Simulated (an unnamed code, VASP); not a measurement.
KBr in VASP and in the unnamed code

```xyz
2
Lattice="4.0435 0.0000 0.0000 0.0000 4.0435 0.0000 0.0000 0.0000 4.0435" Properties=species:S:1:pos:R:3 pbc="T T T"
K     0.0000    0.0000    0.0000
Br    2.0217    2.0217    1.5217
```

Change from the starting cell: all Br atoms moved -0.500 Å, as atom 2 along Cartesian [0 0 1].

Alike in both runs: task single point; functional PBEsol; k mesh 6 × 6 × 6; occupations gaussian, width 0.05 eV; no spin polarisation.

|  | VASP | unnamed code |
| --- | --- | --- |
| version | VASP 6.6.1 | unnamed code |
| potentials or method | VASP PAW PBE potentials, release 64 (K_sv, Br) | scalar-relativistic, plane waves, PAW |
| plane-wave cutoff (eV) | 520 | 420 |
| valence electrons in the cell | 16 | 16 |

VASP gave:

- gap on the k mesh at the Fermi level (eV): 3.77
- least direct gap on the mesh (eV): 4.05
- pressure (GPa): -0.1
- traceless stress, the component that is largest in VASP (GPa): -0.13
- rms of the force components (eV/Å): 0.138

Task: Estimate the unnamed code's values.

Result: gap on the k mesh at the Fermi level (eV): 3.77; least direct gap on the mesh (eV): 4.05; pressure (GPa): -0.2; traceless stress, the component that is largest in VASP (GPa): -0.12; rms of the force components (eV/Å): 0.135.

VASP's potentials were made for PBE, not for PBEsol. Atom by atom the forces differ by 0.004 eV/Å (rms over components).
